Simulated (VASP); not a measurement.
A run of VASP 6.6.1 is set up as follows.

INCAR

```
SYSTEM = MgSe
ALGO = Normal
EDIFF = 1E-6
ENCUT = 600
GGA = PS
GGA_COMPAT = .False.
ISIF = 2
ISMEAR = 0
LASPH = .True.
LCHARG = .False.
LREAL = .False.
LWAVE = .False.
NBANDS = 11
NELM = 120
PREC = Accurate
SIGMA = 0.01
```

File KPOINTS:

```
k-points
0
Gamma
  6 6 6
  0 0 0
```

Contents of POSCAR:

```
MgSe
1.0
    0.0000000000      2.9982166146      2.9251005179
    2.9982166146      0.0000000000      2.9251005179
    2.9982166146      2.9982166146      0.0000000000
Mg Se
1 1
Direct
    0.0000000000      0.0000000000      0.0000000000
    0.2500000000      0.2500000000      0.2500000000
```

Potentials or basis: VASP PAW PBE potentials, release 64 (Mg, Se).

The run is started by

```console
$ cat potpaw_PBE.64/Mg/POTCAR potpaw_PBE.64/Se/POTCAR > POTCAR
$ mpirun -np 1 vasp_std > vasp.out
```

Q: Estimate the pressure.

A: -0.3 GPa.

Q: What does it give for the band gap on the k mesh?

A: 2.45 eV.

Stress tensor (GPa, compression positive):
```
-0.39  0.00  0.00
 0.00 -0.39  0.00
 0.00  0.00  0.00
```

Caveat: the PAW data sets were made with another functional, which shifts forces and pressure a little.

Time and hardware: the PBEsol single point behind this (2 atoms in its input) needed 15 s of wall time on one MPI rank of AMD EPYC 9R45 (Zen 5). The host was shared with other jobs, which can slow a run.
